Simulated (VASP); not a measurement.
A run of VASP 6.6.1:

File INCAR:

```
SYSTEM = AcP
  ALGO = Normal
  EDIFF = 1E-6
  ENCUT = 500
  GGA = PE
  GGA_COMPAT = .FALSE.
  ISIF = 2
  ISMEAR = 0
  LASPH = .TRUE.
  LCHARG = .FALSE.
  LMAXMIX = 6
  LREAL = .FALSE.
  LWAVE = .FALSE.
  NBANDS = 15
  NELM = 200
  PREC = Accurate
  SIGMA = 0.05
```

KPOINTS

```
k-points
0
G
  6 6 6
  0 0 0
```

The input POSCAR:

```
AcP
1.0
    3.7701524683      0.0000000000      0.0000000000
    0.0000000000      3.7701524683      0.0000000000
    0.0000000000      0.0000000000      3.7701524683
Ac P
1 1
Direct
    0.0000000000      0.0000000000      0.0000000000
    0.5000000000      0.5000000000      0.5000000000
```

Potentials or basis: VASP PAW PBE potentials, release 64 (Ac, P).

Run with:

```console
$ cat potpaw_PBE.64/Ac/POTCAR potpaw_PBE.64/P/POTCAR > POTCAR
$ mpirun -np 1 vasp_std > vasp.out
```

Hardware: 1 thread of Intel Xeon 8259CL (shared host).

Task: Estimate the wall time of this run.

Result: Run time: 29 s on 1 thread of Intel Xeon 8259CL (shared host), peak memory 0.17 GiB. Counts: scf iterations 12, k points 20.
